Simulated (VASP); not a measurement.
Input of a VASP 6.6.1 run:

The input INCAR:

```
  PREC = Accurate
  ENCUT = 500
  EDIFF = 1E-6
  ISMEAR = 0
  SIGMA = 0.15
  LREAL = F
  LASPH = T
  NELM = 120
  ALGO = Normal
  ISIF = 2
  LWAVE = F
  LCHARG = T
  GGA = PS
  LELF = T
  LVHAR = T
  NBANDS = 14
  GGA_COMPAT = F
```

Contents of KPOINTS:

```
Automatic mesh
0
Gamma
  18 18 18
```

Contents of POSCAR:

```
HfB
1.0
    0.0000000000      2.4024000000      2.3100000000
    2.4024000000      0.0000000000      2.3100000000
    2.4024000000      2.4024000000      0.0000000000
Hf B
1 1
Direct
    0.5000000000      0.5000000000      0.5000000000
    0.0000000000      0.0000000000      0.0000000000
```

Potentials or basis: VASP PAW PBE potentials, release 64 (Hf_pv, B).

The run is started by

```sh
$ cat potpaw_PBE.64/Hf_pv/POTCAR potpaw_PBE.64/B/POTCAR > POTCAR
$ mpirun -np 1 vasp_std > vasp.out
```

Problem. Estimate the band gap on the k mesh.

Solution. Zero (an odd number of electrons rules out a gap without spin polarisation).

Problem. What does it give for the pressure?

Solution. 6.4 GPa.

Stress tensor (GPa, compression positive):
```
 0.96  0.00  0.00
 0.00  0.96  0.00
 0.00  0.00 17.25
```

Caveat: the cell differs from its parent crystal (strain +0.040 along x and y, +0.000 along z); the stress differs along the axes, from 1 to 17 GPa; the PAW data sets were made with another functional, which shifts forces and pressure a little; spin-orbit coupling is left out, which moves the levels of the heavy elements; an odd number of electrons without spin polarisation forces a metal; a magnetic or distorted state may lie lower.

The PBEsol single point behind this (2 atoms in its input) took 62 s of wall time on one MPI rank of Intel Xeon (Emerald Rapids). The host was shared, so the time is rough.
